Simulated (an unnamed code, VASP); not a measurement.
Al: VASP beside the unnamed code

```
Al
1.0
     2.81246    0.00000    0.00000
    -1.40623    2.43566    0.00000
     0.00000    0.00000    4.86685
Al
2
Direct
  0.72615 0.37688 0.75000
  0.33333 0.66667 0.25000
```

Alike in both runs: task single point; functional r2SCAN; k mesh 18 × 18 × 10; occupations gaussian, width 0.15 eV; no spin polarisation.

```csv
,VASP,unnamed code
version,VASP 6.6.1,unnamed code
potentials or method,"VASP PAW PBE potentials, release 64 (Al)","scalar-relativistic, plane waves, PAW"
plane-wave cutoff (eV),520,500
valence electrons in the cell,6,6
```

VASP gave:

- gap on the k mesh at the Fermi level (eV): none
- pressure (GPa): -3.1
- traceless stress, the component that is largest in VASP (GPa): -1.45
- rms of the force components (eV/Å): 0.088

Question: Which values does the unnamed code return?

Answer: gap on the k mesh at the Fermi level (eV): none; pressure (GPa): -2.8; traceless stress, the component that is largest in VASP (GPa): -1.46; rms of the force components (eV/Å): 0.088.

VASP's potentials were made for PBE, not for r2SCAN. Atom by atom the forces differ by 0.000 eV/Å (rms over components). A gap of «none» marks a metal or a gap that the smearing closes.

Cost of the runs:

- unnamed code: 42 s of wall time on 1 thread of an Arm Neoverse V1, started by `dft run input.yaml --threads 1 --pin off --max-ram 2560MiB --backend cpu --events-out ev --progress --plain --runs-dir out`.

Each time is that of a single run on a shared host, so it is rough. A run may also have computed things that aren't shown. The unnamed code was a development build.
